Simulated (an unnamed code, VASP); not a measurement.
## PbSe: VASP beside the unnamed code

```
CELL_PARAMETERS angstrom
-0.33738 2.72971 3.06709
2.72971 -0.33738 3.06709
2.39233 2.39233 0.00000
ATOMIC_POSITIONS crystal
Pb 0.00000 0.00000 0.00000
Se 0.50000 0.50000 0.50000
```

Change from the starting cell: engineering shear strain xy -0.2200, equal normal strain along x and y -0.1100.

Alike in both runs: task single point; functional PBE; dispersion D3(BJ); k mesh 10 × 10 × 10; occupations gaussian, width 0.03 eV; no spin polarisation.

|  | VASP | unnamed code |
| --- | --- | --- |
| version | VASP 6.6.1 | unnamed code |
| potentials or method | VASP PAW PBE potentials, release 64 (Pb_d, Se) | scalar-relativistic, plane waves, PAW |
| plane-wave cutoff (eV) | 520 | 420 |
| valence electrons in the cell | 20 | 30 |

```csv
,VASP,unnamed code,unnamed code less VASP
gap on the k mesh at the Fermi level (eV),none,none,-
pressure (GPa),21.4,21.4,-0.04
"traceless stress, the component that is largest in VASP (GPa)",-19.29,-19.25,+0.038
```

A gap of «none» marks a metal or a gap that the smearing closes. VASP's potentials hold 20 valence electrons a cell and the unnamed code's 30, so a difference there can come from the potentials and not from the codes.

Neither program's run includes spin-orbit coupling.

Run times:

- unnamed code: 3.9 s of wall time on 1 thread of an Intel Xeon Platinum 8559C (Emerald Rapids), started by `dft run input.yaml --threads 1 --pin off --max-ram 2048MiB --backend cpu --events-out ev --progress --plain --runs-dir out`.

Each time is that of a single run on a shared host, so it is rough. A run may also have computed things that aren't shown. The unnamed code was a development build. These times show the scale of the cost.
